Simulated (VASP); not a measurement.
A run of VASP 6.6.1:

INCAR

```
SYSTEM = AlNi
ALGO = Normal ; EDIFF = 1E-6
ENCUT = 600 ; GGA_COMPAT = .FALSE.
ISIF = 2 ; ISMEAR = 0
ISPIN = 2 ; LASPH = .TRUE.
LCHARG = .FALSE. ; LMAXMIX = 4
LORBIT = 11 ; LREAL = .FALSE.
LWAVE = .FALSE. ; MAGMOM = 0 1
NBANDS = 18 ; NELM = 200
PREC = Accurate ; SIGMA = 0.1
```

File KPOINTS:

```
k-points
0
G
  6 6 6
  0 0 0
```

The input POSCAR:

```
AlNi
1.0
    2.8597112900      0.0000000000      0.0000000000
    0.0000000000      2.8597112900      0.0000000000
    0.0000000000      0.0000000000      2.8597112900
Al Ni
1 1
Direct
    0.5000000000      0.5000000000      0.5000000000
    0.0000000000      0.0000000000      0.0000000000
```

Potentials or basis: VASP PAW LDA potentials, release 64 (Al, Ni).

Command:

```sh
$ cat potpaw_LDA.64/Al/POTCAR potpaw_LDA.64/Ni/POTCAR > POTCAR
$ mpirun -np 1 vasp_std > vasp.out
```

Hardware: 1 thread of Intel(R) Xeon(R) Platinum 8559C (Emerald Rapids) (shared host).

Question: How long does it take, and how much memory?

Answer: It took 6.6 s on 1 thread of Intel(R) Xeon(R) Platinum 8559C (Emerald Rapids) (shared host), peak memory 0.13 GiB. Counts: scf iterations 13, k points 20.
